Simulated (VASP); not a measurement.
# RuS (P1) in VASP: single point with r2SCAN

Aim: the single point of RuS with r2SCAN.

Program: VASP 6.6.1. These are calculated values, not measurements. Logs are shortened: lines on timing, memory, paths and dates and some standing lists are left out, and cuts for length are marked.

## (1) The cell of the first run

The typed cell holds 2 atoms: a = 3.462 Å, b = 3.461 Å, c = 3.474 Å, α = 59.60°, β = 59.17°, γ = 58.54°.

## (2) Single point, r2SCAN (atoms moved at random and the cell strained at random)

The input, POSCAR:

```
RuS
1.0
    0.0442831210      2.4386090637      2.4572166628
    2.4293326128      0.0370853223      2.4644144614
    2.4483077383      2.4647819878      0.0181101968
Ru S
1 1
Direct
    0.5149518623      0.4887862312      0.4983814308
   -0.0149518623      0.0112137688      0.0016185692
```

The input, INCAR.step1:

```
SYSTEM = RuS
  PREC = Accurate
  ENCUT = 520
  ISMEAR = 0
  SIGMA = 0.05
  LREAL = .False.
  LASPH = .True.
  NELM = 60
  NBANDS = 17
  GGA = PE
  ALGO = Normal
  EDIFF = 1E-4
  LWAVE = .True.
  LCHARG = .False.
```

The input, INCAR.step2:

```
SYSTEM = RuS
  PREC = Accurate
  ENCUT = 520
  EDIFF = 1E-7
  ISMEAR = 0
  SIGMA = 0.05
  LREAL = .False.
  LASPH = .True.
  NELM = 60
  ALGO = Normal
  ISIF = 2
  LWAVE = .False.
  LCHARG = .False.
  METAGGA = R2SCAN
  LMIXTAU = .True.
  NBANDS = 17
  ISTART = 1
```

The input, KPOINTS:

```
Automatic mesh
0
Gamma
  12 12 12
  0 0 0
```

Potentials or basis: VASP PAW PBE potentials, release 64 (Ru_pv, S).

The run is started by

```bash
cat potpaw_PBE.64/Ru_pv/POTCAR potpaw_PBE.64/S/POTCAR > POTCAR
cp INCAR.step1 INCAR
mpirun -np 1 vasp_std > vasp.out
cp INCAR.step2 INCAR
mpirun -np 1 vasp_std > vasp.out
```

OUTCAR:

```text
SYSTEM = RuS
   PREC = Accurate
   ENCUT = 520
   EDIFF = 1E-7
   ISMEAR = 0
   LREAL = .False.
   LASPH = .True.
   NELM = 60
   ISIF = 2
   METAGGA = R2SCAN
   ISTART = 1

 ion  position               nearest neighbor table
   1  0.515  0.489  0.498-   2 2.36   2 2.37   2 2.44   2 2.47   2 2.48   2 2.50
   2  0.985  0.011  0.002-   1 2.36   1 2.37   1 2.44   1 2.47   1 2.48   1 2.50

  Warning from LATTYP: Got some problem with cell dimensions!
  Tried to take original basis but could not verify dimensions!
  LATTYP: Found a triclinic cell.
 ALAT       =     3.4465164601
 B/A-ratio  =     1.0080165975
 C/A-ratio  =     0.9820484338
 COS(alpha) =     0.0067836253
 COS(beta)  =     0.4974199702
 COS(gamma) =     0.4999203733

  Lattice vectors:

 A1 = (  -0.0189751255,  -2.4276966655,   2.4463042646)
 A2 = (  -2.4483077383,  -2.4647819878,  -0.0181101968)
 A3 = (   2.3850494918,  -2.4015237414,   0.0071977986)

Analysis of symmetry for initial positions (statically):
=====================================================================
 Subroutine PRICEL returns:
 Original cell was already a primitive cell.

 Routine SETGRP: Setting up the symmetry group for a
 triclinic supercell.

 Subroutine GETGRP returns: Found  1 space group operations
 (whereof  1 operations were pure point group operations)
 out of a pool of  2 trial point group operations.

The static configuration has the point symmetry C_1 .

Analysis of symmetry for dynamics (positions and initial velocities):
=====================================================================
 Subroutine PRICEL returns:
 Original cell was already a primitive cell.

 Routine SETGRP: Setting up the symmetry group for a
 triclinic supercell.

 Subroutine GETGRP returns: Found  1 space group operations
 (whereof  1 operations were pure point group operations)
 out of a pool of  2 trial point group operations.

The dynamic configuration has the point symmetry C_1 .

 Subroutine INISYM returns: Found  1 space group operations
 (whereof  1 operations are pure point group operations),
 and found     1 'primitive' translations

----------------------------------------------------------------------------------------

                                     Primitive cell

  volume of cell :      28.8276

  direct lattice vectors                    reciprocal lattice vectors
     0.044283121  2.438609064  2.457216663    -0.210685952  0.207774735  0.204560097
     2.429332613  0.037085322  2.464414461     0.208561841 -0.208661776  0.203323027
     2.448307738  2.464781988  0.018110197     0.205310690  0.203286514 -0.205447139

  length of vectors
     3.462179789  3.460689368  3.474145795     0.359727320  0.358298802  0.354522796

  position of ions in fractional coordinates (direct lattice)
     0.514951862  0.488786231  0.498381431
     0.985048138  0.011213769  0.001618569

  ion indices of the primitive-cell ions
   primitive index   ion index
                 1           1
                 2           2

----------------------------------------------------------------------------------------

 KPOINTS: Automatic mesh

Automatic generation of k-mesh.
 Grid dimensions read from file:
 generate k-points for:   12   12   12

 Generating k-lattice:

  Cartesian coordinates                     Fractional coordinates (reciprocal lattice)
    -0.017557163  0.017314561  0.017046675     0.083333333  0.000000000 -0.000000000
     0.017380153 -0.017388481  0.016943586     0.000000000  0.083333333 -0.000000000
     0.017109224  0.016940543 -0.017120595     0.000000000  0.000000000  0.083333333

  Length of vectors
     0.029977277  0.029858234  0.029543566

  Shift w.r.t. Gamma in fractional coordinates (k-lattice)
     0.000000000  0.000000000  0.000000000

 Subroutine IBZKPT returns following result:
 ===========================================

 Found    868 irreducible k-points:

 Following reciprocal coordinates:
            Coordinates               Weight
  0.000000  0.000000  0.000000      1.000000
  0.083333  0.000000 -0.000000      2.000000
  0.166667  0.000000 -0.000000      2.000000
  0.250000  0.000000 -0.000000      2.000000
  0.333333  0.000000 -0.000000      2.000000
  0.416667  0.000000 -0.000000      2.000000
[... 16 lines left out ...]
  0.250000  0.166667 -0.000000      2.000000
  0.333333  0.166667 -0.000000      2.000000
 [... further k-points ...]
   k-points           NKPTS =    868   k-points in BZ     NKDIM =    868   number of bands    NBANDS=     17
   number of dos      NEDOS =    301   number of ions     NIONS =      2
   total plane-waves  NPLWV =  21952
   dimension x,y,z NGX =    28 NGY =   28 NGZ =   28
   dimension x,y,z NGXF=    56 NGYF=   56 NGZF=   56
   ions per type =               1   1
   NGX,Y,Z   is equivalent  to a cutoff of  13.44, 13.45, 13.40 a.u.
   NGXF,Y,Z  is equivalent  to a cutoff of  26.89, 26.90, 26.80 a.u.
 SYSTEM =  RuS
   PREC   = accura    normal or accurate (medium, high low for compatibility)
   ISTART =      1    job   : 0-new  1-cont  2-samecut
   ICHARG =      0    charge: 1-file 2-atom 10-const
   ISPIN  =      1    spin polarized calculation?
   LNONCOLLINEAR =      F non collinear calculations
   LSORBIT =      F    spin-orbit coupling
   LASPH  =      T    aspherical Exc in radial PAW
   ENCUT  =  520.0 eV  38.22 Ry    6.18 a.u.   6.44  6.43  6.46*2*pi/ulx,y,z
   NELM   =     60;   NELMIN=  2; NELMDL=  0     # of ELM steps
   EDIFF  = 0.1E-06   stopping-criterion for ELM
   LREAL  =      F    real-space projection
   EDIFFG = 0.1E-05   stopping-criterion for IOM
   NSW    =      0    number of steps for IOM
   IBRION =     -1    ionic relax: 0-MD 1-quasi-New 2-CG
   NFREE  =      0    steps in history (QN), initial steepest desc. (CG)
   ISIF   =      2    stress and relaxation
   ISYM   =      2    0-nonsym 1-usesym 2-fastsym
   POTIM  = 0.5000    time-step for ionic-motion
   TEBEG  =    0.0;   TEEND  =   0.0 temperature during run
   PSTRESS=    0.0 pullay stress
   NELECT =      20.0000    total number of electrons
   NUPDOWN=      -1.0000    fix difference up-down
   EMIN   =  10.00;   EMAX   =-10.00  energy-range for DOS
   EFERMI =   0.00;   METHOD = LEGACY
   ISMEAR =     0;   SIGMA  =   0.05  broadening in eV -4-tet -1-fermi 0-gaus
   EFERMI_NEDOS =   21; number of points for ismear=-14 and -15
   IALGO  =     38    algorithm
   IMIX   =      4    mixing-type and parameters
     AMIX     =   0.40;   BMIX     =  1.00
     AMIX_MAG =   1.60;   BMIX_MAG =  1.00
  volume/ion in A,a.u.               =      14.41        97.27
  Fermi-wavevector in a.u.,A,eV,Ry     =   1.449268  2.738719 28.577362  2.100377
  Thomas-Fermi vector in A             =   2.567014
   LORBIT       =      0    0 simple, 1 ext, 2 COOP (PROOUT), +10 PAW based schemes
   METAGGA = R2SCAN    functional components
   LHFCALC =     F    Hartree Fock is set to
   AEXX    =    0.0000 exact exchange contribution
   IVDW    =     0    specifies the selected vdW correction
   LEPSILON=     F    determine dielectric tensor
   LRPA    =     F    only Hartree local field effects (RPA)
 non-spin polarized calculation
 Gauss-broadening in eV      SIGMA  =   0.05
  energy-cutoff  :      520.00
  volume of cell :       28.83
 maximum number of plane-waves:       795
 NGX is ok and might be reduce to    28
   NGX = 13   NGY = 13   NGZ = 13

 number of electron      19.9999999 magnetization

 Free energy of the ion-electron system (eV)
  ---------------------------------------------------
  ext. energy  EPLUGINS =         0.00000000
  ---------------------------------------------------
  free energy    TOTEN  =       -33.01743334 eV

  energy without entropy =      -33.01223109  energy(sigma->0) =      -33.01483221

 E-fermi :  10.4849     XC(G=0): -13.2543

 val. band max:       10.4833757757   @ k =  -0.1667  -0.1667   0.3333
 cond. band min:      10.4853032656   @ k =  -0.0833   0.3333   0.1667
 fundamental gap:      0.0019274899
 Fermi energy:        10.4848863757

 k-point     1 :       0.0000    0.0000    0.0000
  band No.  band energies     occupation
      1     -33.1392      2.00000
      2     -33.1165      2.00000
      3     -33.0794      2.00000
      4      -6.0948      2.00000
      5       7.5197      2.00000
      6       7.5870      2.00000
[... 9 lines left out ...]
     16      23.1741      0.00000
     17      23.3397      0.00000

 k-point     2 :       0.0833    0.0000   -0.0000
  band No.  band energies     occupation
      1     -33.1409      2.00000
      2     -33.1214      2.00000
      3     -33.0819      2.00000
      4      -5.9891      2.00000
      5       6.8730      2.00000
      6       6.9086      2.00000
[... 9 lines left out ...]
     16      22.9879      0.00000
     17      23.1503      0.00000

 k-point     3 :       0.1667    0.0000   -0.0000
  band No.  band energies     occupation
      1     -33.1493      2.00000
      2     -33.1323      2.00000
      3     -33.0876      2.00000
      4      -5.6842      2.00000
      5       5.7910      2.00000
      6       5.9679      2.00000
[... 9 lines left out ...]
     16      22.3091      0.00000
     17      22.4572      0.00000

 k-point     4 :       0.2500    0.0000   -0.0000
  band No.  band energies     occupation
      1     -33.1707      2.00000
      2     -33.1391      2.00000
      3     -33.0935      2.00000
      4      -5.2203      2.00000
      5       4.5007      2.00000
      6       5.2064      2.00000
[... 9 lines left out ...]
     16      21.1032      0.00000
     17      21.1888      0.00000
[... 343 lines left out ...]
      1     -33.1485      2.00000
      2     -33.1251      2.00000
      3     -33.1031      2.00000
      4      -5.6155      2.00000
      5       4.8826      2.00000
      6       6.6565      2.00000
[... 9 lines left out ...]
     16      21.6483      0.00000
     17      22.2803      0.00000

 k-point    23 :       0.2500    0.1667   -0.0000
  band No.  band energies     occupation
      1     -33.1544      2.00000
      2     -33.1370      2.00000
      3     -33.1095      2.00000
      4      -5.3284      2.00000
      5       4.2595      2.00000
      6       6.1715      2.00000
[... 9 lines left out ...]
     16      20.7946      0.00000
     17      21.5821      0.00000

 k-point    24 :       0.3333    0.1667   -0.0000
  band No.  band energies     occupation
      1     -33.1692      2.00000
      2     -33.1490      2.00000
      3     -33.1128      2.00000
      4      -4.9287      2.00000
      5       3.6971      2.00000
      6       5.3218      2.00000
[... 9 lines left out ...]
     16      21.0094      0.00000
     17      21.1084      0.00000

 [... further k-points ...]

------------------------ aborting loop because EDIFF is reached ----------------------------------------

  FORCE on cell =-STRESS in cart. coord.  units (eV):
  Direction    XX          YY          ZZ          XY          YZ          ZX
  --------------------------------------------------------------------------------------
  -------------------------------------------------------------------------------------
  Total        0.9355311      0.7260125      0.3571247      0.3103534      0.0890039      0.1158293
  in kB       51.9948285     40.3502308     19.8482300     17.2487796      4.9466457      6.4375475
  external PRESSURE =      37.3977631 kB  Pullay stress =       0.0000000 kB

 VOLUME and BASIS-vectors are now :
 -----------------------------------------------------------------------------
  energy-cutoff  :      520.00
  volume of cell :       28.83
      direct lattice vectors                 reciprocal lattice vectors
     0.044283121  2.438609064  2.457216663    -0.210685952  0.207774735  0.204560097
     2.429332613  0.037085322  2.464414461     0.208561841 -0.208661776  0.203323027
     2.448307738  2.464781988  0.018110197     0.205310690  0.203286514 -0.205447139

 POSITION                                       TOTAL-FORCE (eV/Angst)
 -----------------------------------------------------------------------------------
      2.43042      2.50229      2.47895        -0.628421      0.704441      0.230837
      0.07483      2.40655      2.44814         0.628421     -0.704441     -0.230837
 -----------------------------------------------------------------------------------
    total drift:                               -0.000088      0.000102      0.000110

  FREE ENERGIE OF THE ION-ELECTRON SYSTEM (eV)
  ---------------------------------------------------
  free  energy   TOTEN  =       -33.0174333383 eV

  energy  without entropy=      -33.0122310858  energy(sigma->0) =      -33.01483221
```

Run time: 83 min. Hardware: 1 thread of AMD EPYC 7R13, shared host; peak memory 0.47 GiB.

What came out:

```
Free energy            : -33.0174 eV
Pressure               : 3.7 GPa
Largest force          : 0.972 eV/Å
Band gap on the k mesh : zero (bands 10 and 11 overlap by 1.89 eV)
```

Forces on the atoms (eV/Å):
```
Ru  -0.628  0.704  0.231
S    0.628 -0.704 -0.231
```

Levels at points of the mesh, in eV from the Fermi level:
| k point | band 6 | band 7 | band 8 | band 9 | band 10 | band 11 | band 12 | band 13 | band 14 | band 15 |
| --- | --- | --- | --- | --- | --- | --- | --- | --- | --- | --- |
| (0.00, 0.00, 0.00) | -2.90 | -2.80 | -2.64 | -2.39 | -1.85 | -1.68 | -1.64 | 5.31 | 10.24 | 11.14 |
| (0.50, 0.00, 0.00) | -6.29 | -6.10 | -0.78 | -0.63 | 0.21 | 3.92 | 4.66 | 4.86 | 7.42 | 7.48 |
| (0.00, 0.50, 0.00) | -6.27 | -6.04 | -0.80 | -0.65 | 0.18 | 3.78 | 4.78 | 4.82 | 7.39 | 7.63 |
| (0.50, 0.50, 0.00) | -4.43 | -4.07 | -3.32 | -1.37 | -0.23 | -0.21 | 1.22 | 3.88 | 10.24 | 10.44 |
| (0.00, 0.00, 0.50) | -6.15 | -5.96 | -0.85 | -0.68 | 0.09 | 3.73 | 4.59 | 4.97 | 7.40 | 7.90 |
| (0.50, 0.00, 0.50) | -4.33 | -3.97 | -3.56 | -1.36 | -0.25 | -0.23 | 1.20 | 3.88 | 10.24 | 10.39 |
| (0.00, 0.50, 0.50) | -4.36 | -3.95 | -3.61 | -1.32 | -0.25 | -0.23 | 1.21 | 3.84 | 10.24 | 10.31 |
| (0.50, 0.50, 0.50) | -6.03 | -5.93 | -0.83 | -0.75 | 0.01 | 3.79 | 4.49 | 5.02 | 7.52 | 7.94 |

Caveat: the cell differs from its parent crystal (atoms moved at random and the cell strained at random); the cell stands under pressure; an empty level that is flat over the whole mesh marks a ghost state of the potentials, not a band; the PAW data sets were made with another functional, which shifts forces and pressure a little.
